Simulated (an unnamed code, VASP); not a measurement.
TaC in VASP and in the unnamed code

```xyz
2
Lattice="0.0000 2.1992 2.1992 2.1992 0.0000 2.1992 2.1992 2.1992 0.0000" Properties=species:S:1:pos:R:3 pbc="T T T"
Ta    0.0000    0.0000    0.0000
C     2.1992    2.1992    2.1992
```

Change from the starting cell: volume scaled by 0.94, ions relaxed.

Alike in both runs: task relaxation of the atoms; functional PBE; k mesh 18 × 18 × 18; occupations fermi-dirac, width 0.05 eV; collinear spin.

|  | VASP | unnamed code |
| --- | --- | --- |
| version | VASP 6.6.1 | unnamed code |
| potentials or method | VASP PAW PBE potentials, release 64 (Ta_pv, C) | plane-wave PAW, scalar-relativistic |
| plane-wave cutoff (eV) | 520 | 420 |
| valence electrons in the cell | 15 | 17 |

```csv
,VASP,unnamed code,unnamed code less VASP
net moment per atom (μB),0.00,0.00,0.000
```

VASP's potentials hold 15 valence electrons a cell and the unnamed code's 17, so a difference there can come from the potentials and not from the codes. The unnamed code's warnings: seeded moment not kept, stress scf threshold loose.

Neither program's run includes spin-orbit coupling. Noted on VASP's run: the relaxation stopped at its first step, so nothing moved.

Time and hardware:

|  | VASP | unnamed code |
| --- | --- | --- |
| wall time | not given | 15 s |
| run on | 4 cores (one MPI rank each) | 1 thread |
| processor | Intel Xeon Platinum 8375C (Ice Lake) | Intel Xeon Platinum 8259CL (Skylake/Cascade Lake) |
| launch command | `mpirun -np 4 vasp_std > vasp.out` | `dft run input.yaml --threads 1 --pin off --max-ram 3072MiB --backend cpu --events-out ev --progress --plain --runs-dir out` |

Each run was timed once on a host shared with other jobs, which can slow it. The unnamed code's time covers its whole relaxation. The unnamed code was a development build. These times show the scale of the cost.
